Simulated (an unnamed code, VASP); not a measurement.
## One calculation of Cs, two programs

```xyz
1
Lattice="-3.0090 3.0090 3.0090 3.0090 -3.0090 3.0090 3.0090 3.0090 -3.0090" Properties=species:S:1:pos:R:3 pbc="T T T"
Cs    0.0000    0.0000    0.0000
```

Alike in both runs: functional PBEsol; k mesh 14 × 14 × 14; occupations gaussian, width 0.1 eV; no spin polarisation.

The unnamed code relaxed the structure, and its values are those at the end. VASP's run is a single point on that final structure, the one shown.

|  | VASP | unnamed code |
| --- | --- | --- |
| version | VASP 6.6.1 | unnamed code |
| potentials or method | VASP PAW PBE potentials, release 64 (Cs_sv) | scalar-relativistic, plane waves, PAW |
| plane-wave cutoff (eV) | 500 | 420 |
| valence electrons in the cell | 9 | 9 |

|  | VASP | unnamed code | unnamed code less VASP |
| --- | --- | --- | --- |
| gap on the k mesh at the Fermi level (eV) | none | none | - |
| pressure (GPa) | 0.0 | 0.0 | +0.01 |

VASP's potentials were made for PBE, not for PBEsol. A gap of «none» marks a metal or a gap that the smearing closes.

Spin-orbit coupling is off throughout.
